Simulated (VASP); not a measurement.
## LiMg5: single point with LDA

System: LiMg5, a slab with vacuum.

```
CELL_PARAMETERS angstrom
3.15233 0.00000 0.00000
-1.57616 5.76057 0.00000
0.00000 0.00000 30.49261
ATOMIC_POSITIONS crystal
Mg 0.16064 0.32129 0.29515
Mg 0.89448 0.78897 0.30896
Mg 0.55169 0.10338 0.37576
Mg 0.28128 0.56255 0.38987
Mg 0.94085 0.88171 0.45491
Mg 0.32259 0.64588 0.52892
Mg 0.05564 0.11301 0.54381
Mg 0.71459 0.42978 0.60663
Mg 0.44338 0.88557 0.61993
Mg 0.10027 0.20108 0.68276
Li 0.66998 0.33996 0.46744
Li 0.83189 0.65872 0.69261
```

```yaml
Program: VASP 6.6.1
Task: single point
Functional: LDA
Potentials_or_basis: VASP PAW LDA potentials, release 64 (Mg, Li_sv)
Cutoff: 520 eV
k_mesh: 8 × 5 × 1
Occupations: gaussian, width 0.1 eV
Spin: no spin polarisation
```

```yaml
Largest_force: 0.262 eV/Å
Band_gap_on_the_k_mesh: zero (bands 13 and 14 overlap by 1.15 eV)
```

Forces in eV/Å, atoms in the order of the input:
```
Mg  -0.002  0.096  0.158
Mg   0.002 -0.086  0.119
Mg  -0.004 -0.036 -0.022
Mg   0.000  0.042  0.007
Mg   0.003  0.026 -0.260
Mg   0.000 -0.005  0.004
Mg   0.000  0.003  0.010
Mg   0.000 -0.001 -0.014
Mg   0.000 -0.004  0.010
Mg   0.001  0.001 -0.011
Li  -0.001 -0.038 -0.010
Li   0.000  0.004  0.008
```

Levels at points of the mesh, in eV from the Fermi level:
| k point | band 10 | band 11 | band 12 | band 13 | band 14 | band 15 | band 16 | band 17 |
| --- | --- | --- | --- | --- | --- | --- | --- | --- |
| (0.00, 0.00, 0.00) | -1.89 | -1.86 | -1.53 | -1.10 | -0.82 | -0.40 | 0.17 | 0.40 |
| (0.50, 0.00, 0.00) | -0.64 | -0.52 | -0.37 | -0.25 | 0.14 | 0.44 | 0.77 | 0.83 |

It took 12 min on 1 thread of Intel(R) Xeon(R) Platinum 8259CL CPU @ 2.50GHz (Skylake/Cascade Lake), with other jobs on the host, peak memory 0.56 GiB.
